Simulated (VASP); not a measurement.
# Pb (I4/mmm) in VASP: single point with PBEsol

Aim: the single point of Pb with PBEsol.

Program: VASP 6.6.1. These are calculated values, not measurements. Logs are shortened: lines on timing, memory, paths and dates and some standing lists are left out, and cuts for length are marked.

## Step 1: The cell of the first run

Symmetry: I4/mmm, No. 139, tetragonal system. The conventional cell has a = 3.095 Å, b = 3.095 Å, c = 2.912 Å, α = 90.00°, β = 90.00°, γ = 90.00°. Pb (site symmetry 4/mmm) has 14 Pb at 2.63 to 3.09 Å within 3.5 Å.

## Step 2: Single point, PBEsol

INCAR

```
  PREC = Accurate
  ENCUT = 520
  EDIFF = 1E-6
  ISMEAR = 0
  SIGMA = 0.1
  LREAL = False
  LASPH = True
  NELM = 100
  ALGO = Normal
  ISIF = 2
  LWAVE = False
  LCHARG = False
  GGA = PS
  NBANDS = 13
```

KPOINTS

```
regular mesh
0
Gamma
  8 8 8
```

POSCAR

```
Pb
1.0
   -1.5472930749      1.5472930749      1.4561911058
    1.5472930749     -1.5472930749      1.4561911058
    1.5472930749      1.5472930749     -1.4561911058
Pb
1
Direct
    0.0000000000      0.0000000000      0.0000000000
```

Potentials or basis: VASP PAW PBE potentials, release 64 (Pb_d).

Launch:

```
> cat potpaw_PBE.64/Pb_d/POTCAR > POTCAR
> mpirun -np 1 vasp_std > vasp.out
```

OUTCAR:

```text
PREC = Accurate
   ENCUT = 520
   EDIFF = 1E-6
   ISMEAR = 0
   LREAL = False
   LASPH = True
   NELM = 100
   ISIF = 2
   GGA = PS

 ion  position               nearest neighbor table
   1  0.000  0.000  0.000-

  LATTYP: Found a body centered tetragonal cell.
 ALAT       =     3.0945861498
 C/A-ratio  =     0.9411217108

  Lattice vectors:

 A1 = (  -1.5472930749,   1.5472930749,   1.4561911058)
 A2 = (   1.5472930749,  -1.5472930749,   1.4561911058)
 A3 = (   1.5472930749,   1.5472930749,  -1.4561911058)

Analysis of symmetry for initial positions (statically):
=====================================================================
 Subroutine PRICEL returns:
 Original cell was already a primitive cell.

 Routine SETGRP: Setting up the symmetry group for a
 body centered tetragonal supercell.

 Subroutine GETGRP returns: Found 16 space group operations
 (whereof 16 operations were pure point group operations)
 out of a pool of 16 trial point group operations.

The static configuration has the point symmetry D_4h.

Analysis of symmetry for dynamics (positions and initial velocities):
=====================================================================
 Subroutine PRICEL returns:
 Original cell was already a primitive cell.

 Routine SETGRP: Setting up the symmetry group for a
 body centered tetragonal supercell.

 Subroutine GETGRP returns: Found 16 space group operations
 (whereof 16 operations were pure point group operations)
 out of a pool of 16 trial point group operations.

The dynamic configuration has the point symmetry D_4h.

 Subroutine INISYM returns: Found 16 space group operations
 (whereof 16 operations are pure point group operations),
 and found     1 'primitive' translations

----------------------------------------------------------------------------------------

                                     Primitive cell

  volume of cell :      13.9452

  direct lattice vectors                    reciprocal lattice vectors
    -1.547293075  1.547293075  1.456191106     0.000000000  0.323144987  0.343361526
     1.547293075 -1.547293075  1.456191106     0.323144987  0.000000000  0.343361526
     1.547293075  1.547293075 -1.456191106     0.323144987  0.323144987  0.000000000

  length of vectors
     2.628445216  2.628445216  2.628445216     0.471508027  0.471508027  0.456996023

  position of ions in fractional coordinates (direct lattice)
     0.000000000  0.000000000  0.000000000

  ion indices of the primitive-cell ions
   primitive index   ion index
                 1           1
[... 75 lines left out ...]
   NSW    =      0    number of steps for IOM
   IBRION =     -1    ionic relax: 0-MD 1-quasi-New 2-CG
   NFREE  =      0    steps in history (QN), initial steepest desc. (CG)
   ISIF   =      2    stress and relaxation
   ISYM   =      2    0-nonsym 1-usesym 2-fastsym
   POTIM  = 0.5000    time-step for ionic-motion
   TEBEG  =    0.0;   TEEND  =   0.0 temperature during run
   PSTRESS=    0.0 pullay stress
   NELECT =      14.0000    total number of electrons
   NUPDOWN=      -1.0000    fix difference up-down
   EMIN   =  10.00;   EMAX   =-10.00  energy-range for DOS
   EFERMI =   0.00;   METHOD = LEGACY
   ISMEAR =     0;   SIGMA  =   0.10  broadening in eV -4-tet -1-fermi 0-gaus
   EFERMI_NEDOS =   21; number of points for ismear=-14 and -15
   IALGO  =     38    algorithm
   IMIX   =      4    mixing-type and parameters
     AMIX     =   0.40;   BMIX     =  1.00
     AMIX_MAG =   1.60;   BMIX_MAG =  1.00
  volume/ion in A,a.u.               =      13.95        94.11
  Fermi-wavevector in a.u.,A,eV,Ry     =   1.639242  3.097718 36.560398  2.687113
  Thomas-Fermi vector in A             =   2.730080
   LORBIT       =      0    0 simple, 1 ext, 2 COOP (PROOUT), +10 PAW based schemes
   GGA     = PS    functional components
   LHFCALC =     F    Hartree Fock is set to
   AEXX    =    0.0000 exact exchange contribution
   IVDW    =     0    specifies the selected vdW correction
   LEPSILON=     F    determine dielectric tensor
   LRPA    =     F    only Hartree local field effects (RPA)
 non-spin polarized calculation
 Gauss-broadening in eV      SIGMA  =   0.10
  energy-cutoff  :      520.00
  volume of cell :       13.95
 maximum number of plane-waves:       385
   NGX =  9   NGY =  9   NGZ =  9

 number of electron      13.9999997 magnetization

 Free energy of the ion-electron system (eV)
  ---------------------------------------------------
  ext. energy  EPLUGINS =         0.00000000
  ---------------------------------------------------
  free energy    TOTEN  =         1.62808722 eV

  energy without entropy =        1.63091072  energy(sigma->0) =        1.62949897

 E-fermi :  20.7720     XC(G=0): -14.6806

 val. band max:       20.7609133787   @ k =   0.5000   0.5000   0.3750
 cond. band min:      20.8910063871   @ k =  -0.2500  -0.2500   0.1250
 fundamental gap:      0.1300930084
 Fermi energy:        20.7719786991

 k-point     1 :       0.0000    0.0000    0.0000
  band No.  band energies     occupation
      1      -0.0044      2.00000
      2       0.3831      2.00000
      3       0.6944      2.00000
      4       0.6944      2.00000
      5       1.9569      2.00000
      6       2.3471      2.00000
      7      30.2294      0.00000
      8      30.2294      0.00000
      9      31.6084      0.00000
     10      37.4053      0.00000
     11      37.4053      0.00000
     12      39.4401      0.00000
     13      39.4822      0.00000
[... 354 lines left out ...]
  band No.  band energies     occupation
      1      -0.0841      2.00000
      2       0.0344      2.00000
      3       2.1522      2.00000
      4       2.2147      2.00000
      5       2.4108      2.00000
      6      12.9530      2.00000
      7      13.1709      2.00000
      8      21.6684      0.00000
      9      22.9942      0.00000
     10      35.9977      0.00000
     11      38.8655      0.00000
     12      39.1142      0.00000
     13      44.0942      0.00000

 [... further k-points ...]
[... 5 lines left out ...]
  --------------------------------------------------------------------------------------
  -------------------------------------------------------------------------------------
  Total       20.5109809     20.5109809     20.9546615      0.0000000      0.0000000     -0.0000000
  in kB     2356.5327731   2356.5327731   2407.5077980      0.0000000      0.0000000     -0.0000000
  external PRESSURE =    2373.5244481 kB  Pullay stress =       0.0000000 kB

 VOLUME and BASIS-vectors are now :
 -----------------------------------------------------------------------------
  energy-cutoff  :      520.00
  volume of cell :       13.95
      direct lattice vectors                 reciprocal lattice vectors
    -1.547293075  1.547293075  1.456191106     0.000000000  0.323144987  0.343361526
     1.547293075 -1.547293075  1.456191106     0.323144987  0.000000000  0.343361526
     1.547293075  1.547293075 -1.456191106     0.323144987  0.323144987  0.000000000

 POSITION                                       TOTAL-FORCE (eV/Angst)
 -----------------------------------------------------------------------------------
      0.00000      0.00000      0.00000         0.000000      0.000000      0.000000
 -----------------------------------------------------------------------------------
    total drift:                                0.000000     -0.000000      0.000000

  FREE ENERGIE OF THE ION-ELECTRON SYSTEM (eV)
  ---------------------------------------------------
  free  energy   TOTEN  =         1.6280872203 eV

  energy  without entropy=        1.6309107229  energy(sigma->0) =        1.62949897
```

stdout:

```text
POSCAR found type information on POSCAR Pb
 POSCAR found :  1 types and       1 ions
 scaLAPACK will be used
 -----------------------------------------------------------------------------
|                                                                             |
|                                                                             |
|     You enforced a specific xc type in the INCAR file but a different       |
|     I HOPE YOU KNOW WHAT YOU ARE DOING!                                     |
|                                                                             |
 -----------------------------------------------------------------------------

 LDA part: xc-table for (Slater+PW92), standard interpolation
 POSCAR, INCAR and KPOINTS ok, starting setup
 FFT: planning ... GRIDC
 FFT: planning ... GRID_SOFT
 FFT: planning ... GRID
 WAVECAR not read
 entering main loop
```

Run time: 7.9 s. Hardware: 1 thread of Intel Xeon Platinum 8259CL at 2.50GHz (Skylake/Cascade Lake), shared host; peak memory 0.13 GiB.

Results:

* Free energy: 1.6281 eV
* Pressure: 237.4 GPa
* Band gap on the k mesh: zero (band 7 reaches 30.23 eV, above the bottom of band 8 at 16.72 eV)

Levels at points of the mesh, in eV from the Fermi level:
| k point | band 3 | band 4 | band 5 | band 6 | band 7 | band 8 | band 9 | band 10 | band 11 | band 12 |
| --- | --- | --- | --- | --- | --- | --- | --- | --- | --- | --- |
| (0.00, 0.00, 0.00) | -20.08 | -20.08 | -18.82 | -18.42 | 9.46 | 9.46 | 10.84 | 16.63 | 16.63 | 18.67 |
| (0.50, 0.00, 0.00) | -18.69 | -18.35 | -17.44 | -9.88 | -8.04 | 4.76 | 5.37 | 13.43 | 13.76 | 16.90 |
| (0.50, 0.50, 0.00) | -18.96 | -18.61 | -17.50 | -10.23 | -8.81 | 5.84 | 6.94 | 15.00 | 15.37 | 15.67 |
| (0.50, 0.50, 0.50) | -17.77 | -17.77 | -17.65 | -3.09 | -3.09 | -1.04 | -0.21 | 5.92 | 7.46 | 18.26 |

Caveat: the k points lie up to 0.37 Å⁻¹ apart; the PAW data sets were made with another functional, which shifts forces and pressure a little; spin-orbit coupling is left out, which moves the levels of the heavy elements.
